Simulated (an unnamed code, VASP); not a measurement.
**Two plane-wave programs on Al3Cu**

File INCAR:

```
PREC = Accurate
ENCUT = 600
EDIFF = 1E-7
ISMEAR = 0
SIGMA = 0.1
LREAL = F
LASPH = T
NELM = 120
ALGO = Normal
ISIF = 3
LWAVE = F
LCHARG = F
GGA = PE
IBRION = 2
NSW = 100
EDIFFG = -0.05
GGA_COMPAT = F
NELMIN = 4
```

The input KPOINTS:

```
Automatic mesh
0
Gamma
  10 10 16
```

File POSCAR:

```
Al3Cu
1.0
    2.7626357900     -3.9069570100      0.0000000000
    2.7626357900      3.9069570100      0.0000000000
    0.0000000000      0.0000000000      2.7626357900
Al Cu
3 1
Direct
    0.0000000000      0.5000000000      0.5000000000
    0.5000000000      0.0000000000      0.5000000000
    0.5000000000      0.5000000000      0.0000000000
    0.0000000000      0.0000000000      0.0000000000
```

Input for the unnamed code:

```yaml
crystal:
  lattice:
    - [2.76263579, -3.90695701, 0.0]
    - [2.76263579, 3.90695701, 0.0]
    - [0.0, 0.0, 2.76263579]
  atoms:
    - { symbol: Al, position: [0.0, 0.5, 0.5] }
    - { symbol: Al, position: [0.5, 0.0, 0.5] }
    - { symbol: Al, position: [0.5, 0.5, 0.0] }
    - { symbol: Cu, position: [0.0, 0.0, 0.0] }
basis:
  ecutwfc: 420
  ecutrho_ratio: 4
kpoints:
  mp_grid: { grid: [10, 10, 16] }
hamiltonian:
  xc: pbe
scf:
  occupations: { method: gaussian, width: 0.1 }
output:
  forces: true
  eigenvalues: true
  stress: true
relax:
  adjacent_minimum: "off"
  f_tol: 0.05
  max_steps: 80
  cell: { stress_tol: 0.05 }
  max_displacement: 0.05
```

Alike in both runs: task relaxation of cell and atoms; functional PBE; k mesh 10 × 10 × 16; occupations gaussian, width 0.1 eV; no spin polarisation.

```csv
,VASP,unnamed code
version,VASP 6.6.1,unnamed code
potentials or method,"VASP PAW PBE potentials, release 64 (Al, Cu)","scalar-relativistic, plane waves, PAW"
plane-wave cutoff (eV),600,420
valence electrons in the cell,20,28
```

```tsv
	VASP	unnamed code	unnamed code less VASP
gap on the k mesh at the Fermi level, each at its own relaxed structure (eV)	none	none	-
relaxed volume (Å³/atom)	15.14	15.12	-0.025
relaxed length of the cell vector where the two differ most in proportion (Å)	2.821	2.827	+0.0059
```

A gap of «none» marks a metal or a gap that the smearing closes. VASP's potentials hold 20 valence electrons a cell and the unnamed code's 28, so a difference there can come from the potentials and not from the codes.

Run times:

- unnamed code: 64 s of wall time on 1 thread of an Intel Xeon Platinum 8488C (Sapphire Rapids), started by `dft run input.yaml --threads 1 --pin off --max-ram 2560MiB --backend cpu --events-out ev --progress --plain --runs-dir out`.

Each time is that of a single run on a shared host, so it is rough. The unnamed code's time covers its whole relaxation, of 6 steps. The unnamed code was a development build. These times show the scale of the cost.
